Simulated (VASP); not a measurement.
Wanted: the native input for a VASP 6.6.1 run.

```yaml
Task: single point
Functional: r2SCAN
Potentials_or_basis: VASP PAW PBE potentials, release 64 (Al)
Cutoff: 550 eV
k_mesh: 18 × 18 × 18
Occupations: gaussian, width 0.1 eV
Spin: no spin polarisation
Dipole_correction: no
Further_INCAR_settings: ALGO = Normal; EDIFF = 1e-06; NBANDS = 8
```

The system is Al.

```
Al
1.0
     0.00000    1.97584    1.97584
     1.97584    0.00000    1.97584
     1.97584    1.97584    0.00000
Al
1
Direct
  0.00000 0.00000 0.00000
```

The input as run:

POSCAR

```
Al
1.0
    0.0000000000      1.9758400388      1.9758400388
    1.9758400388      0.0000000000      1.9758400388
    1.9758400388      1.9758400388      0.0000000000
Al
1
Direct
    0.0000000000      0.0000000000      0.0000000000
```

INCAR.step1

```
PREC = Accurate ; ENCUT = 550
ISMEAR = 0 ; SIGMA = 0.1
LREAL = False ; LASPH = True
NELM = 120 ; NBANDS = 8
GGA = PE ; ALGO = Normal
EDIFF = 1E-5 ; LWAVE = True
LCHARG = False ; GGA_COMPAT = False
```

INCAR.step2

```
PREC = Accurate ; ENCUT = 550
EDIFF = 1E-6 ; ISMEAR = 0
SIGMA = 0.1 ; LREAL = False
LASPH = True ; NELM = 120
ALGO = Normal ; ISIF = 2
LWAVE = False ; LCHARG = False
METAGGA = R2SCAN ; LMIXTAU = True
NBANDS = 8 ; ISTART = 1
GGA_COMPAT = False
```

KPOINTS

```
regular mesh
0
Gamma
  18 18 18
```

Potentials or basis: VASP PAW PBE potentials, release 64 (Al).

Launch:

```sh
$ cat potpaw_PBE.64/Al/POTCAR > POTCAR
$ cp INCAR.step1 INCAR
$ mpirun -np 1 vasp_std > vasp.out
$ cp INCAR.step2 INCAR
$ mpirun -np 1 vasp_std > vasp.out
```

It gave:

```
Pressure               : 2.7 GPa
Band gap on the k mesh : zero (an odd number of electrons rules out a gap without spin polarisation)
```

Caveat: the PAW data sets were made with another functional, which shifts forces and pressure a little.

Run time: 46 s on 1 thread of Intel Xeon 8481C, on a shared host, peak memory 0.15 GiB.
